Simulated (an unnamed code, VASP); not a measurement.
# One calculation of Lu, two programs

```
Lu
1.0
     3.20283    0.00000    0.00000
     0.00000    3.20283    0.00000
     0.00000    0.00000    3.20283
Lu
1
Direct
  0.00000 0.00000 0.00000
```

Alike in both runs: functional PBE; k mesh 13 × 13 × 13; occupations fermi-dirac, width 0.03 eV; no spin polarisation.

The unnamed code relaxed the structure, and its values are those at the end. VASP's run is a single point on that final structure, the one shown.

```csv
,VASP,unnamed code
version,VASP 6.6.1,unnamed code
potentials or method,"VASP PAW PBE potentials, release 64 (Lu)","PAW with the unnamed code's default frozen-core files, scalar-relativistic"
plane-wave cutoff (eV),520,420
valence electrons in the cell,25,25
```

```tsv
	VASP	unnamed code	unnamed code less VASP
pressure (GPa)	0.1	0.0	-0.12
```

Neither program's run includes spin-orbit coupling.
